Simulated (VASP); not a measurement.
# Rb2Ag3 in VASP: a series of runs

Rb2Ag3 is run at these levels: PBE; tasks: single point.

Program: VASP 6.6.1. These are calculated values, not measurements. Logs are shortened: lines on timing, memory, paths and dates and some standing lists are left out, and cuts for length are marked.

### Step 1. The cell of the first run

The typed cell holds 5 atoms: a = 5.515 Å, b = 5.515 Å, c = 9.519 Å, α = 90.00°, β = 90.00°, γ = 120.00°.

The cell was generated, and may not be a known phase.

### Step 2. Single point, PBE

Input file INCAR:

```
SYSTEM = Rb2Ag3
  ALGO = Fast
  EDIFF = 1E-6
  ENCUT = 520
  GGA = PE
  ISIF = 2
  ISMEAR = 0
  LASPH = .True.
  LCHARG = .False.
  LREAL = .False.
  LWAVE = .False.
  NBANDS = 34
  NELM = 60
  PREC = Accurate
  SIGMA = 0.1
```

Input file KPOINTS:

```
k-points
0
Gamma
  6 6 4
  0 0 0
```

Input file POSCAR:

```
Rb2Ag3
1.0
    5.5147055707      0.0000000000      0.0000000000
   -2.7573527853      4.7758751186      0.0000000000
    0.0000000000      0.0000000000      9.5193018895
Rb Ag
2 3
Direct
    0.0000000000      0.0000000000      0.7496750553
    0.0000000000      0.0000000000      0.2503249447
    0.4997854080      0.0000000000      0.5000000000
    0.0000000000      0.4997854080      0.5000000000
    0.5002145920      0.5002145920      0.5000000000
```

Potentials or basis: VASP PAW PBE potentials, release 64 (Rb_sv, Ag).

Command:

```sh
> cat potpaw_PBE.64/Rb_sv/POTCAR potpaw_PBE.64/Ag/POTCAR > POTCAR
> mpirun -np 1 vasp_std > vasp.out
```

OUTCAR:

```text
SYSTEM = Rb2Ag3
   EDIFF = 1E-6
   ENCUT = 520
   GGA = PE
   ISIF = 2
   ISMEAR = 0
   LASPH = .True.
   LREAL = .False.
   NELM = 60
   PREC = Accurate

 ion  position               nearest neighbor table
   1  0.000  0.000  0.750-   4 3.64   3 3.64   5 3.64   4 3.64   3 3.64   5 3.64   2 4.75   2 4.77

   2  0.000  0.000  0.250-   4 3.64   3 3.64   5 3.64   4 3.64   3 3.64   5 3.64   1 4.75   1 4.77

   3  0.500  0.000  0.500-   5 2.76   5 2.76   4 2.76   4 2.76   1 3.64   2 3.64   1 3.64   2 3.64

   4  0.000  0.500  0.500-   5 2.76   5 2.76   3 2.76   3 2.76   1 3.64   2 3.64   2 3.64   1 3.64

   5  0.500  0.500  0.500-   3 2.76   3 2.76   4 2.76   4 2.76   1 3.64   2 3.64   1 3.64   2 3.64

  LATTYP: Found a hexagonal cell.
 ALAT       =     5.5147055707
 C/A-ratio  =     1.7261668402

  Lattice vectors:

 A1 = (   5.5147055707,   0.0000000000,   0.0000000000)
 A2 = (  -2.7573527853,   4.7758751186,   0.0000000000)
 A3 = (   0.0000000000,   0.0000000000,   9.5193018895)

Analysis of symmetry for initial positions (statically):
=====================================================================
 Subroutine PRICEL returns:
 Original cell was already a primitive cell.

 Routine SETGRP: Setting up the symmetry group for a
 hexagonal supercell.

 Subroutine GETGRP returns: Found 12 space group operations
 (whereof 12 operations were pure point group operations)
 out of a pool of 24 trial point group operations.

The static configuration has the point symmetry D_3h.

Analysis of symmetry for dynamics (positions and initial velocities):
=====================================================================
 Subroutine PRICEL returns:
 Original cell was already a primitive cell.

 Routine SETGRP: Setting up the symmetry group for a
 hexagonal supercell.

 Subroutine GETGRP returns: Found 12 space group operations
 (whereof 12 operations were pure point group operations)
 out of a pool of 24 trial point group operations.

The dynamic configuration has the point symmetry D_3h.

 Subroutine INISYM returns: Found 12 space group operations
 (whereof 12 operations are pure point group operations),
 and found     1 'primitive' translations

----------------------------------------------------------------------------------------

                                     Primitive cell

  volume of cell :     250.7150

  direct lattice vectors                    reciprocal lattice vectors
     5.514705571  0.000000000  0.000000000     0.181333344  0.104692855  0.000000000
    -2.757352785  4.775875119  0.000000000     0.000000000  0.209385709  0.000000000
     0.000000000  0.000000000  9.519301889     0.000000000  0.000000000  0.105049720

  length of vectors
     5.514705571  5.514705571  9.519301889     0.209385709  0.209385709  0.105049720

  position of ions in fractional coordinates (direct lattice)
     0.000000000  0.000000000  0.749675055
     0.000000000  0.000000000  0.250324945
     0.499785408  0.000000000  0.500000000
     0.000000000  0.499785408  0.500000000
     0.500214592  0.500214592  0.500000000

  ion indices of the primitive-cell ions
   primitive index   ion index
                 1           1
                 2           2
                 3           3
                 4           4
                 5           5

----------------------------------------------------------------------------------------

 KPOINTS: k-points

Automatic generation of k-mesh.
 Grid dimensions read from file:
 generate k-points for:    6    6    4

 Generating k-lattice:

  Cartesian coordinates                     Fractional coordinates (reciprocal lattice)
     0.030222224  0.017448809  0.000000000     0.166666667  0.000000000  0.000000000
     0.000000000  0.034897618  0.000000000     0.000000000  0.166666667  0.000000000
     0.000000000  0.000000000  0.026262430     0.000000000  0.000000000  0.250000000

  Length of vectors
     0.034897618  0.034897618  0.026262430

  Shift w.r.t. Gamma in fractional coordinates (k-lattice)
     0.000000000  0.000000000  0.000000000

 Subroutine IBZKPT returns following result:
 ===========================================

 Found     21 irreducible k-points:

 Following reciprocal coordinates:
            Coordinates               Weight
  0.000000  0.000000  0.000000      1.000000
  0.166667 -0.000000  0.000000      6.000000
  0.333333 -0.000000  0.000000      6.000000
  0.500000 -0.000000  0.000000      3.000000
  0.166667  0.166667  0.000000      6.000000
  0.333333  0.166667  0.000000     12.000000
[... 13 lines left out ...]
  0.333333  0.166667  0.500000     12.000000
  0.333333  0.333333  0.500000      2.000000
   k-points           NKPTS =     21   k-points in BZ     NKDIM =     21   number of bands    NBANDS=     34
   number of dos      NEDOS =    301   number of ions     NIONS =      5
   total plane-waves  NPLWV = 127008
   dimension x,y,z NGX =    42 NGY =   42 NGZ =   72
   dimension x,y,z NGXF=    84 NGYF=   84 NGZF=  144
   ions per type =               2   3
   NGX,Y,Z   is equivalent  to a cutoff of  12.66, 12.66, 12.57 a.u.
   NGXF,Y,Z  is equivalent  to a cutoff of  25.32, 25.32, 25.15 a.u.
 SYSTEM =  Rb2Ag3
   PREC   = accura    normal or accurate (medium, high low for compatibility)
   ISTART =      0    job   : 0-new  1-cont  2-samecut
   ICHARG =      2    charge: 1-file 2-atom 10-const
   ISPIN  =      1    spin polarized calculation?
   LNONCOLLINEAR =      F non collinear calculations
   LSORBIT =      F    spin-orbit coupling
   LASPH  =      T    aspherical Exc in radial PAW
   ENCUT  =  520.0 eV  38.22 Ry    6.18 a.u.  10.25 10.25 17.70*2*pi/ulx,y,z
   NELM   =     60;   NELMIN=  2; NELMDL= -5     # of ELM steps
   EDIFF  = 0.1E-05   stopping-criterion for ELM
   LREAL  =      F    real-space projection
   EDIFFG = 0.1E-04   stopping-criterion for IOM
   NSW    =      0    number of steps for IOM
   IBRION =     -1    ionic relax: 0-MD 1-quasi-New 2-CG
   NFREE  =      0    steps in history (QN), initial steepest desc. (CG)
   ISIF   =      2    stress and relaxation
   ISYM   =      2    0-nonsym 1-usesym 2-fastsym
   POTIM  = 0.5000    time-step for ionic-motion
   TEBEG  =    0.0;   TEEND  =   0.0 temperature during run
   PSTRESS=    0.0 pullay stress
   NELECT =      51.0000    total number of electrons
   NUPDOWN=      -1.0000    fix difference up-down
   EMIN   =  10.00;   EMAX   =-10.00  energy-range for DOS
   EFERMI =   0.00;   METHOD = LEGACY
   ISMEAR =     0;   SIGMA  =   0.10  broadening in eV -4-tet -1-fermi 0-gaus
   EFERMI_NEDOS =   21; number of points for ismear=-14 and -15
   IALGO  =     68    algorithm
   IMIX   =      4    mixing-type and parameters
     AMIX     =   0.40;   BMIX     =  1.00
     AMIX_MAG =   1.60;   BMIX_MAG =  1.00
  volume/ion in A,a.u.               =      50.14       338.38
  Fermi-wavevector in a.u.,A,eV,Ry     =   0.962804  1.819437 12.612498  0.926992
  Thomas-Fermi vector in A             =   2.092295
   LORBIT       =      0    0 simple, 1 ext, 2 COOP (PROOUT), +10 PAW based schemes
   GGA     = PE    functional components
   LHFCALC =     F    Hartree Fock is set to
   AEXX    =    0.0000 exact exchange contribution
   IVDW    =     0    specifies the selected vdW correction
   LEPSILON=     F    determine dielectric tensor
   LRPA    =     F    only Hartree local field effects (RPA)
 non-spin polarized calculation
 RMM-DIIS sequential band-by-band and
 Gauss-broadening in eV      SIGMA  =   0.10
  energy-cutoff  :      520.00
  volume of cell :      250.72
 maximum number of plane-waves:      6776
 NGX is ok and might be reduce to    42

 number of electron      50.9999997 magnetization

 Free energy of the ion-electron system (eV)
  ---------------------------------------------------
  ext. energy  EPLUGINS =         0.00000000
  ---------------------------------------------------
  free energy    TOTEN  =        -9.65567858 eV

  energy without entropy =       -9.63255932  energy(sigma->0) =       -9.64411895

 E-fermi :   1.2799     XC(G=0):  -6.5891

 val. band max:        1.2683546963   @ k =   0.3333   0.1667   0.2500
 cond. band min:       1.3372995151   @ k =   0.3333   0.1667   0.5000
 fundamental gap:      0.0689448188
 Fermi energy:         1.2798513919

 k-point     1 :       0.0000    0.0000    0.0000
  band No.  band energies     occupation
      1     -27.0592      2.00000
      2     -27.0560      2.00000
      3     -11.2461      2.00000
      4     -11.1520      2.00000
      5     -11.1520      2.00000
      6     -11.1470      2.00000
[... 26 lines left out ...]
     33       4.8748      0.00000
     34       4.8749      0.00000

 k-point     2 :       0.1667   -0.0000    0.0000
  band No.  band energies     occupation
      1     -27.0590      2.00000
      2     -27.0558      2.00000
      3     -11.2427      2.00000
      4     -11.1617      2.00000
      5     -11.1545      2.00000
      6     -11.1533      2.00000
[... 26 lines left out ...]
     33       4.8956      0.00000
     34       5.0839      0.00000

 k-point     3 :       0.3333   -0.0000    0.0000
  band No.  band energies     occupation
      1     -27.0586      2.00000
      2     -27.0555      2.00000
      3     -11.2357      2.00000
      4     -11.1812      2.00000
      5     -11.1659      2.00000
      6     -11.1597      2.00000
[... 26 lines left out ...]
     33       5.0165      0.00000
     34       5.5348      0.00000
[... 593 lines left out ...]
 k-point    20 :       0.3333    0.1667    0.5000
  band No.  band energies     occupation
      1     -27.0569      2.00000
      2     -27.0569      2.00000
      3     -11.1870      2.00000
      4     -11.1808      2.00000
      5     -11.1801      2.00000
      6     -11.1739      2.00000
[... 26 lines left out ...]
     33       4.4988      0.00000
     34       5.5600      0.00000

 k-point    21 :       0.3333    0.3333    0.5000
  band No.  band energies     occupation
      1     -27.0568      2.00000
      2     -27.0568      2.00000
      3     -11.1843      2.00000
      4     -11.1807      2.00000
      5     -11.1747      2.00000
      6     -11.1747      2.00000
[... 26 lines left out ...]
     33       4.6956      0.00000
     34       5.3473      0.00000

------------------------ aborting loop because EDIFF is reached ----------------------------------------

  FORCE on cell =-STRESS in cart. coord.  units (eV):
  Direction    XX          YY          ZZ          XY          YZ          ZX
  --------------------------------------------------------------------------------------
  -------------------------------------------------------------------------------------
  Total        0.0521408      0.0521408      0.2089631      0.0000000      0.0000000      0.0000000
  in kB        0.3332024      0.3332024      1.3353642      0.0000000      0.0000000      0.0000000
  external PRESSURE =       0.6672563 kB  Pullay stress =       0.0000000 kB

 VOLUME and BASIS-vectors are now :
 -----------------------------------------------------------------------------
  energy-cutoff  :      520.00
  volume of cell :      250.72
      direct lattice vectors                 reciprocal lattice vectors
     5.514705571  0.000000000  0.000000000     0.181333344  0.104692855  0.000000000
    -2.757352785  4.775875119  0.000000000     0.000000000  0.209385709  0.000000000
     0.000000000  0.000000000  9.519301889     0.000000000  0.000000000  0.105049720

 POSITION                                       TOTAL-FORCE (eV/Angst)
 -----------------------------------------------------------------------------------
      0.00000      0.00000      7.13638         0.000000     -0.000000      0.009985
      0.00000      0.00000      2.38292         0.000000     -0.000000     -0.009985
      2.75617      0.00000      4.75965         0.001127     -0.000000     -0.000000
     -1.37808      2.38691      4.75965        -0.000564      0.000976     -0.000000
      1.37927      2.38896      4.75965        -0.000564     -0.000976      0.000000
 -----------------------------------------------------------------------------------
    total drift:                                0.000000      0.000000      0.000000

  FREE ENERGIE OF THE ION-ELECTRON SYSTEM (eV)
  ---------------------------------------------------
  free  energy   TOTEN  =        -9.6556785832 eV

  energy  without entropy=       -9.6325593237  energy(sigma->0) =       -9.64411895
```

Run time: 6.7 min. Hardware: 1 thread of Oxide Virtual Turin-like, shared host; peak memory 0.41 GiB.

Results:

```
Free energy            : -9.6557 eV
Pressure               : 0.1 GPa
Largest force          : 0.010 eV/Å
Band gap on the k mesh : zero (an odd number of electrons rules out a gap without spin polarisation)
```

Forces in eV/Å, atoms in the order of the input:
```
Rb   0.000  0.000  0.010
Rb   0.000  0.000 -0.010
Ag   0.001  0.000  0.000
Ag  -0.001  0.001  0.000
Ag  -0.001 -0.001  0.000
```

Stress tensor (GPa, compression positive):
```
0.03 0.00 0.00
0.00 0.03 0.00
0.00 0.00 0.13
```

### Step 3. Single point, PBE

This run uses another cell than the first one, of 51.89 Å³/atom.

Input file INCAR:

```
  PREC = Accurate
  ENCUT = 520
  EDIFF = 1E-7
  ISMEAR = 0
  SIGMA = 0.1
  LREAL = F
  LASPH = T
  NELM = 80
  ALGO = Fast
  ISIF = 2
  LWAVE = F
  LCHARG = T
  GGA = PE
  LELF = T
  LVHAR = T
  NBANDS = 34
```

Input file KPOINTS:

```
regular mesh
0
Gamma
  12 12 4
```

Input file POSCAR:

```
Rb2Ag3
1.0
    5.5223953855      0.0000000000      0.0000000000
   -2.7611976927      4.7825346936      0.0000000000
    0.0000000000      0.0000000000      9.8238690459
Rb Ag
2 3
Direct
    0.0000000000      0.0000000000      0.7408065011
    0.0000000000      0.0000000000      0.2591934989
    0.5000000000      0.0000000000      0.5000000000
    0.0000000000      0.5000000000      0.5000000000
    0.5000000000      0.5000000000      0.5000000000
```

Potentials or basis: VASP PAW PBE potentials, release 64 (Rb_sv, Ag).

Command:

```sh
> cat potpaw_PBE.64/Rb_sv/POTCAR potpaw_PBE.64/Ag/POTCAR > POTCAR
> mpirun -np 1 vasp_std > vasp.out
```

It took 35 min on 1 thread of Oxide Virtual Turin-like, shared host; peak memory 0.62 GiB.

It converged, with:

```yaml
Free_energy: -9.7018 eV
Pressure: 0.0 GPa
Largest_force: 0.004 eV/Å
Band_gap_on_the_k_mesh: zero (an odd number of electrons rules out a gap without spin polarisation)
```

Forces in eV/Å, atoms in the order of the input:
```
Rb   0.000  0.000  0.004
Rb   0.000  0.000 -0.004
Ag   0.000  0.000  0.000
Ag   0.000  0.000  0.000
Ag   0.000  0.000  0.000
```

Levels at points of the mesh, in eV from the Fermi level:
```csv
k point,band 22,band 23,band 24,band 25,band 26,band 27,band 28,band 29
"(0.00, 0.00, 0.00)",-3.40,-3.40,-2.48,-0.63,-0.20,1.45,2.08,2.08
"(0.50, 0.00, 0.00)",-3.46,-3.45,-2.85,-2.42,1.11,1.13,1.37,1.53
"(0.00, 0.00, 0.50)",-3.40,-3.40,-2.48,-1.16,1.00,1.45,1.84,2.11
"(0.50, 0.00, 0.50)",-3.46,-3.45,-2.85,-2.40,0.74,0.83,1.41,1.64
```

The gap in the log of VASP goes by the Fermi energy; the results here count the filled bands.